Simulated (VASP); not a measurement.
Here is a VASP 6.6.1 calculation.

INCAR

```
PREC = Accurate ; ENCUT = 520
EDIFF = 1E-7 ; ISMEAR = -1
SIGMA = 0.02 ; LREAL = Auto
LASPH = True ; NELM = 100
ALGO = Normal ; ISIF = 2
LWAVE = False ; LCHARG = True
GGA = PS ; LELF = True
LVHAR = True ; NBANDS = 126
```

The input KPOINTS:

```
Automatic mesh
0
Gamma
  2 2 2
```

The input POSCAR:

```
GaN
1.0
    5.3911095913      0.0000000000      0.0000000000
    0.0000000000      5.3911095913      0.0000000000
    0.0000000000      0.0000000000      8.0866643870
Ga N
12 12
Direct
   -0.0010307711      0.0008977744     -0.0185062707
    0.0053404590      0.0253573031      0.3255272970
    0.0171732736     -0.0225074260      0.6759309820
   -0.0107606790      0.4925269938      0.0067075864
   -0.0035258048      0.5145794113      0.3448074344
   -0.0049870995      0.4762073478      0.6661279289
    0.4979724405      0.0006929928      0.0012312864
    0.5024253271     -0.0199576726      0.3237514103
    0.5160284637      0.0207573224      0.6534144051
    0.5049685884      0.4958797358      0.0119396571
    0.4969804369      0.4781329254      0.3473578061
    0.4997269958      0.5152633151      0.6771976353
    0.2430811279      0.2461033258      0.0737501857
    0.2459964832      0.2726028798      0.3960918676
    0.2107807272      0.2384889378      0.7462103917
    0.2508552232      0.7766807424      0.2600755886
    0.2827690616      0.7565216271      0.5831792658
    0.2196649836      0.7816891734      0.9238228078
    0.7272638283      0.2843269969      0.2419968118
    0.6943845115      0.2851834069      0.5970741172
    0.7562561901      0.2182311415      0.9048845914
    0.7420272084      0.7435289400      0.0731041838
    0.7847236136      0.7637375813      0.4117844937
    0.7798871325      0.7532929782      0.7543212761
```

Potentials or basis: VASP PAW PBE potentials, release 64 (Ga_d, N).

The run is started by

```console
$ cat potpaw_PBE.64/Ga_d/POTCAR potpaw_PBE.64/N/POTCAR > POTCAR
$ mpirun -np 1 vasp_std > vasp.out
```

Problem. What does it give for the largest force?

Solution. 4.746 eV/Å.

Problem. Predict the band gap on the k mesh.

Solution. Zero (band 108 reaches 8.54 eV, above the bottom of band 109 at 7.00 eV).

Forces on the atoms (eV/Å):
```
Ga  -1.689  1.145  1.784
Ga  -0.217 -0.095 -0.484
Ga   0.379 -1.406 -1.097
Ga   0.544  0.328 -0.444
Ga   0.642  0.232 -1.187
Ga  -0.666  0.900  0.092
Ga  -0.292 -0.413 -0.619
Ga   1.504  0.520  0.459
Ga  -1.112 -2.035  1.164
Ga  -0.770 -0.486  0.005
Ga   0.545  2.573  0.511
Ga  -1.865  2.457  1.657
N    0.392  1.071  0.210
N   -2.222 -1.444  1.575
N    1.609  0.583 -0.056
N   -0.401 -1.806 -0.978
N    0.048 -0.009  0.233
N    3.111 -3.457 -0.948
N    1.787 -1.731 -0.163
N    3.003 -0.128 -3.049
N   -1.233  1.630  0.690
N   -0.346  0.416  0.750
N   -1.722  1.639  0.640
N   -1.028 -0.487 -0.743
```

Caveat: the k points lie up to 0.58 Å⁻¹ apart; the PAW data sets were made with another functional, which shifts forces and pressure a little.

The PBEsol single point behind this (24 atoms in its input) needed 7.9 min of wall time on one MPI rank of Intel Xeon 6975P-C (Granite Rapids). The host was shared with other jobs, which can slow a run.
